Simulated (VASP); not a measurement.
Crystal: Co.

```
CELL_PARAMETERS angstrom
4.45786 0.00000 0.00000
0.00000 4.45786 0.00000
0.00000 0.00000 4.45786
ATOMIC_POSITIONS crystal
Co 0.00000 0.00000 0.00000
Co 0.50000 0.50000 0.50000
Co 0.25000 0.00000 0.50000
Co 0.75000 0.00000 0.50000
Co 0.50000 0.25000 0.00000
Co 0.50000 0.75000 0.00000
Co 0.00000 0.50000 0.25000
Co 0.00000 0.50000 0.75000
```

- Program: VASP 6.6.1
- Task: relaxation of cell and atoms
- Functional: PBE
- Potentials or basis: VASP PAW PBE potentials, release 64 (Co)
- Cutoff: 600 eV
- k mesh: 6 × 6 × 6
- Occupations: fermi-dirac, width 0.1 eV
- Spin: no spin polarisation

At the start: pressure -9.4 GPa; volume 11.07 Å³/atom.

Task: How do energy, volume and symmetry change on relaxing?

Result: Over 3 steps the energy falls by 15.0 meV/atom and the volume is 10.59 Å³/atom (-4.4 %); space group Pm-3n (No. 223, to 0.05 Å).

Step by step:
| step | energy change (eV) | largest force (eV/Å) | pressure (GPa) | volume (Å³) |
| --- | --- | --- | --- | --- |
| 1 | 0.0000 | 0.0000 | -9.44 | 88.59 |
| 2 | 0.0476 | 0.0000 | 13.36 | 80.48 |
| 3 | -0.1200 | 0.0000 | -0.13 | 84.73 |

Final structure:
```cif
data_structure
_symmetry_space_group_name_H-M 'P 1'
_symmetry_Int_Tables_number 1
_cell_length_a 4.3922
_cell_length_b 4.3922
_cell_length_c 4.3922
_cell_angle_alpha 90.000
_cell_angle_beta 90.000
_cell_angle_gamma 90.000
_cell_volume 84.73
loop_
_atom_site_label
_atom_site_type_symbol
_atom_site_fract_x
_atom_site_fract_y
_atom_site_fract_z
_atom_site_occupancy
Co1 Co 0.00000 0.00000 0.00000 1
Co2 Co 0.50000 0.50000 0.50000 1
Co3 Co 0.25000 0.00000 0.50000 1
Co4 Co 0.75000 0.00000 0.50000 1
Co5 Co 0.50000 0.25000 0.00000 1
Co6 Co 0.50000 0.75000 0.00000 1
Co7 Co 0.00000 0.50000 0.25000 1
Co8 Co 0.00000 0.50000 0.75000 1
```

Caveat: the run has no spin polarisation.

The PBE cell relaxation behind this (8 atoms in its input) took 13 min of wall time on one MPI rank of AMD EPYC 7R13. Command: `mpirun -np 1 vasp_std > vasp.out`. The host was shared, so the time is rough.
